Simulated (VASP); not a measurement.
VAsS3, 5 atoms in the cell. It takes space group P4mm (No. 99, tetragonal). The conventional cell has a = 4.544 Å, b = 4.544 Å, c = 5.914 Å, α = 90.00°, β = 90.00°, γ = 90.00°. V (site symmetry 4mm) has 4 S at 2.41 Å within 3.2 Å. Within 2.8 Å of As (site symmetry 4mm) lie 5 S at 2.13 to 2.50 Å. Within 2.8 Å of S (site symmetry 4mm) lie 1 As at 2.13 Å. S (site symmetry 2mm) has 2 V at 2.41 Å and 2 As at 2.50 Å and 4 S at 3.21 Å within 3.3 Å. 

| Quantity | Value |
| --- | --- |
| Program | VASP 6.6.1 |
| Task | single point |
| Functional | PBE |
| Potentials or basis | VASP PAW PBE potentials, release 64 (V_sv, As, S) |
| Cutoff | 520 eV |
| k mesh | 4 × 4 × 4 |
| Occupations | gaussian, width 0.1 eV |
| Spin | collinear spin |
| Starting moments | [3.08, 0.0, -0.12, -0.12, -0.12] μB |
| Dipole correction | no |
| Further INCAR settings | ALGO = Normal; EDIFF = 1e-06; NBANDS = 30 |

Potentials or basis: VASP PAW PBE potentials, release 64 (V_sv, As, S).

Launch:

```console
$ cat potpaw_PBE.64/V_sv/POTCAR potpaw_PBE.64/As/POTCAR potpaw_PBE.64/S/POTCAR > POTCAR
$ mpirun -np 1 vasp_std > vasp.out
```

Hardware: 1 thread of AMD EPYC 7R13 Processor (Zen 3), on a shared host.

Question: How long does it take, and how much memory?

Answer: Run time: 2.6 min on 1 thread of AMD EPYC 7R13 Processor (Zen 3) (shared host), peak memory 0.31 GiB. Counts: scf iterations 20, k points 18.
